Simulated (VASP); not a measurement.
Runs of VASP 6.6.1 on Li2O. The structure is that of space group Fm-3m (No. 225), or close to it. The cells are those of the table. 

```csv
cell,gap on the mesh (eV),pressure (GPa),largest force (eV/Å)
"a = 3.257 Å, angles 60.0°, 3 atoms",4.79,-5.9,(a)
"a = 3.230 Å, angles 60.0°, 3 atoms",4.84,-4.1,0.47
"a = 3.204 Å, angles 60.0°, 3 atoms",4.90,-2.4,0.26
"a = 3.177 Å, angles 60.0°, 3 atoms",(b),0.2,0.55
```

Alike in all rows: task single point; level LDA; potentials or basis VASP PAW LDA potentials, release 64 (Li_sv, O); no spin polarisation; k mesh 10 × 10 × 10; cutoff (eV) 750; smearing gaussian 0.05 eV.

Problem. Estimate the missing entries.

Solution. (a) 0.43; (b) 4.92.

A k mesh can miss the band edges.

Run times: 4 timed runs behind this (LDA single point) took 40 to 48 s of wall time each, on one MPI rank of Intel Xeon 6975P-C or Intel Xeon Platinum 8375C (Ice Lake). Shared hosts.
